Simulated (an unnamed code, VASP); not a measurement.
SrC8 in VASP and in the unnamed code

```xyz
9
Lattice="4.9120 0.0000 0.0000 -2.4560 4.2539 0.0000 0.0000 0.0000 3.9221" Properties=species:S:1:pos:R:3 pbc="T T T"
Sr    0.0000    0.0000    1.9611
C     0.0000    2.8360    0.0000
C     1.2280    0.7090    0.0000
C     2.4560    2.8360    0.0000
C     3.6840    0.7090    0.0000
C    -1.2280    3.5450    0.0000
C     0.0000    1.4180    0.0000
C     1.2280    3.5450    0.0000
C     2.4560    1.4180    0.0000
```

Alike in both runs: task relaxation of cell and atoms; functional PBE; dispersion D3(BJ); k mesh 6 × 6 × 4; occupations gaussian, width 0.1 eV; no spin polarisation.

|  | VASP | unnamed code |
| --- | --- | --- |
| version | VASP 6.6.1 | unnamed code |
| potentials or method | VASP PAW PBE potentials, release 64 (Sr_sv, C), cutoff 600 eV | scalar-relativistic, plane waves, PAW |
| valence electrons in the cell | 42 | 42 |

The unnamed code gave:

- gap on the k mesh at the Fermi level, each at its own relaxed structure (eV): none
- relaxed volume (Å³/atom): 11.57
- relaxed length of the cell vector where the two differ most in proportion (Å): 4.838

**Question.** Estimate VASP's values.

**Answer.** gap on the k mesh at the Fermi level, each at its own relaxed structure (eV): none; relaxed volume (Å³/atom): 11.46; relaxed length of the cell vector where the two differ most in proportion (Å): 4.794.

A gap of «none» marks a metal or a gap that the smearing closes.

The k mesh is coarse, so the values compare programs but aren't converged. Noted on VASP's run: the volume moved by over 15 %.

Time and hardware:

- unnamed code: 37 s of wall time on 1 thread of an Intel Xeon Platinum 8488C (Sapphire Rapids), started by `dft run input.yaml --threads 1 --pin off --max-ram 2048MiB --backend cpu --events-out ev --progress --plain --runs-dir out`.

Each time is that of a single run on a shared host, so it is rough. The unnamed code's time covers its whole relaxation, of 12 steps. The unnamed code was a development build.
